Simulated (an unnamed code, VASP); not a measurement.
## Mg in VASP and in the unnamed code

```
CELL_PARAMETERS angstrom
1.93893 1.11944 3.59552
-1.93893 1.11944 3.59552
0.00000 -2.23889 3.59552
ATOMIC_POSITIONS crystal
Mg 0.22754 0.22754 0.22754
Mg 0.77246 0.77246 0.77246
```

Alike in both runs: task single point; functional PBE; k mesh 6 × 6 × 6; occupations gaussian, width 0.1 eV; no spin polarisation.

```csv
,VASP,unnamed code
version,VASP 6.6.1,unnamed code
potentials or method,"VASP PAW PBE potentials, release 64 (Mg)","scalar-relativistic, plane waves, PAW"
plane-wave cutoff (eV),600,420
valence electrons in the cell,4,20
```

The unnamed code gave:

- gap on the k mesh at the Fermi level (eV): none
- pressure (GPa): 7.8
- traceless stress, the component that is largest in VASP (GPa): 1.24
- rms of the force components (eV/Å): 1.132

**Question.** Which values does VASP return?

**Answer.** gap on the k mesh at the Fermi level (eV): none; pressure (GPa): 7.8; traceless stress, the component that is largest in VASP (GPa): 1.24; rms of the force components (eV/Å): 1.138.

Atom by atom the forces differ by 0.006 eV/Å (rms over components). A gap of «none» marks a metal or a gap that the smearing closes. VASP's potentials hold 4 valence electrons a cell and the unnamed code's 20, so a difference there can come from the potentials and not from the codes.
